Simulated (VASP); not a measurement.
Here is a VASP 6.6.1 calculation.

The input INCAR:

```
PREC     = Accurate       # precision mode
ENCUT    = 520            # plane-wave cutoff, eV
EDIFF    = 1E-6           # SCF threshold, eV
ISMEAR   = 0              # smearing method
SIGMA    = 0.02           # smearing width, eV
LREAL    = Auto         
LASPH    = T              # aspherical terms in the spheres
NELM     = 100            # most SCF steps
ALGO     = Normal         # electronic algorithm
ISIF     = 2              # what is computed and relaxed
LWAVE    = F              # write WAVECAR
LCHARG   = T              # write CHGCAR
GGA      = PE             # functional
LELF     = T              # ELF
LVHAR    = T            
NBANDS   = 87             # bands
```

Contents of KPOINTS:

```
Automatic mesh
0
Gamma
  6 6 6
```

Contents of POSCAR:

```
Sc6TeO12
1.0
    4.6636161354      2.6925400329      2.9357496921
   -4.6636161354      2.6925400329      2.9357496921
    0.0000000000     -5.3850800607      2.9357496967
Sc Te O
6 1 12
Direct
    0.3911824515      0.8541474310      0.6723756885
    0.3276243115      0.6088175485      0.1458525690
    0.1458525690      0.3276243115      0.6088175485
    0.8541474310      0.6723756885      0.3911824515
    0.6723756885      0.3911824515      0.8541474310
    0.6088175485      0.1458525690      0.3276243115
    1.0000000000      0.0000000000      0.0000000000
    0.0433845271      0.9078609489      0.6931785694
    0.3068214306      0.9566154729      0.0921390511
    0.1779813983      0.5887881834      0.4204799098
    0.5795200902      0.8220186017      0.4112118166
    0.0921390511      0.3068214306      0.9566154729
    0.4112118166      0.5795200902      0.8220186017
    0.5887881834      0.4204799098      0.1779813983
    0.9078609489      0.6931785694      0.0433845271
    0.4204799098      0.1779813983      0.5887881834
    0.8220186017      0.4112118166      0.5795200902
    0.6931785694      0.0433845271      0.9078609489
    0.9566154729      0.0921390511      0.3068214306
```

Potentials or basis: VASP PAW PBE potentials, release 64 (Sc_sv, Te, O).

The run is started by

```sh
$ cat potpaw_PBE.64/Sc_sv/POTCAR potpaw_PBE.64/Te/POTCAR potpaw_PBE.64/O/POTCAR > POTCAR
$ mpirun -np 1 vasp_std > vasp.out
```

Predict the band gap on the k mesh.

3.31 eV.

Estimate the pressure.

0.8 GPa.

Forces in eV/Å, atoms in the order of the input:
```
Sc  -0.020 -0.020  0.021
Sc  -0.027  0.007 -0.021
Sc   0.007 -0.027 -0.021
Sc  -0.007  0.027  0.021
Sc   0.027 -0.007  0.021
Sc   0.020  0.020 -0.021
Te   0.000  0.000  0.000
O   -0.026 -0.025  0.021
O   -0.034  0.010 -0.021
O    0.010 -0.014 -0.001
O   -0.007 -0.016  0.001
O    0.009 -0.035 -0.021
O    0.017  0.002  0.001
O   -0.017 -0.002 -0.001
O   -0.009  0.035  0.021
O    0.007  0.016 -0.001
O   -0.010  0.014  0.001
O    0.034 -0.010  0.021
O    0.026  0.025 -0.021
```

Caveat: spin-orbit coupling is left out, which moves the levels of the heavy elements. A k mesh can miss the band edges.

Timing: the PBE single point behind this (19 atoms in its input) took 29 min of wall time on one MPI rank of Intel Xeon (Emerald Rapids). The host was shared with other jobs.
